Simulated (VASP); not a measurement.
A run of VASP 6.6.1 is set up as follows.

The input INCAR:

```
  ALGO = Normal
  EDIFF = 1E-6
  ENCUT = 500
  GGA = PE
  GGA_COMPAT = False
  ISIF = 2
  ISMEAR = 0
  LASPH = True
  LCHARG = False
  LREAL = False
  LWAVE = False
  NBANDS = 26
  NELM = 120
  PREC = Accurate
  SIGMA = 0.15
```

KPOINTS

```
k-points
0
Gamma
  4 4 4
```

File POSCAR:

```
Ga2SiS
1.0
   -2.6593789709      2.6593789709      2.5673202768
    2.6593789709     -2.6593789709      2.5673202768
    2.6593789709      2.6593789709     -2.5673202768
Ga Si S
2 1 1
Direct
    0.5000000000      0.0000000000      0.5000000000
    0.0000000000      0.5000000000      0.5000000000
    0.0000000000      0.0000000000      0.0000000000
    0.5000000000      0.5000000000      0.0000000000
```

Potentials or basis: VASP PAW PBE potentials, release 64 (Ga_d, Si, S).

Launch:

```bash
$ cat potpaw_PBE.64/Ga_d/POTCAR potpaw_PBE.64/Si/POTCAR potpaw_PBE.64/S/POTCAR > POTCAR
$ mpirun -np 1 vasp_std > vasp.out
```

Q: What does it give for the band gap on the k mesh?

A: Zero (bands 18 and 19 overlap by 2.45 eV).

Q: What does it give for the pressure?

A: -0.2 GPa.

Stress tensor (GPa, compression positive):
```
-0.31  0.00  0.00
 0.00 -0.31  0.00
 0.00  0.00  0.11
```

Caveat: the k points lie up to 0.43 Å⁻¹ apart, too coarse for converged energies and pressures of a metal.

Time and hardware: the PBE single point behind this (4 atoms in its input) took 39 s on one MPI rank of AMD EPYC (Zen 3). The host was shared with other jobs, which can slow a run.
